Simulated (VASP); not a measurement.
A run of VASP 6.6.1:

Contents of INCAR:

```
SYSTEM = MgSI
PREC = Accurate
ENCUT = 600
EDIFF = 1E-6
ISMEAR = 0
SIGMA = 0.1
LREAL = .FALSE.
LASPH = .TRUE.
NELM = 120
ALGO = Normal
ISIF = 2
LWAVE = .FALSE.
LCHARG = .FALSE.
GGA = PE
NBANDS = 14
GGA_COMPAT = .FALSE.
```

File KPOINTS:

```
regular mesh
0
G
  4 4 4
  0 0 0
```

File POSCAR:

```
MgSI
1.0
    4.3645922700      0.0000000000      0.0000000000
    0.0000000000      4.3645922700      0.0000000000
    0.0000000000      0.0000000000      4.4272009300
Mg S I
1 1 1
Direct
    0.0000000000      0.0000000000      0.0000000000
    0.5000000000      0.5000000000      0.0000000000
    0.5000000000      0.5000000000      0.5000000000
```

Potentials or basis: VASP PAW PBE potentials, release 64 (Mg, S, I).

Launch:

```sh
$ cat potpaw_PBE.64/Mg/POTCAR potpaw_PBE.64/S/POTCAR potpaw_PBE.64/I/POTCAR > POTCAR
$ mpirun -np 1 vasp_std > vasp.out
```

Hardware: 1 thread of Intel Xeon 8481C, with other jobs on the host.

How long does it take, and how much memory?

Run time: 38 s on 1 thread of Intel Xeon 8481C, on a shared host, peak memory 0.22 GiB. Counts: scf iterations 14, k points 18.
